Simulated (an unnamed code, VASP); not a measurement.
NiO: VASP beside the unnamed code

```
CELL_PARAMETERS angstrom
0.00000 2.06305 2.06305
2.06305 0.00000 2.06305
2.06305 2.06305 0.00000
ATOMIC_POSITIONS crystal
Ni 0.00000 0.00000 0.00000
O 0.50000 0.50000 0.50000
```

Alike in both runs: task electric field gradients; functional PBE; k mesh 17 × 17 × 17; occupations fermi-dirac, width 0.03 eV; collinear spin.

|  | VASP | unnamed code |
| --- | --- | --- |
| version | VASP 6.6.1 | unnamed code |
| potentials or method | VASP PAW PBE potentials, release 64 (Ni, O) | PAW with the unnamed code's default frozen-core files, scalar-relativistic |
| plane-wave cutoff (eV) | 520 | 420 |
| valence electrons in the cell | 16 | 24 |

The unnamed code gave:

```
pressure (GPa)                                                : 12.3
net moment per atom (μB)                                      : 0.82
size of the moment on the site where the two differ most (μB) : 0.25
```

**Question.** What did VASP give for the same quantities?

**Answer.** Pressure (GPa): 11.9; net moment per atom (μB): 0.79; size of the moment on the site where the two differ most (μB): 0.23.

Site moments also hang on the region over which each program counts them. VASP's potentials hold 16 valence electrons a cell and the unnamed code's 24, so a difference there can come from the potentials and not from the codes.

How long it took:

- unnamed code: 12 s of wall time on 1 thread of an Arm Neoverse V1, started by `dft run input.yaml --threads 1 --pin off --max-ram 3072MiB --backend cpu --events-out ev --progress --plain --runs-dir out`.

Each time is that of a single run on a shared host, so it is rough. A time includes anything else that the run computed. The unnamed code was a development build.
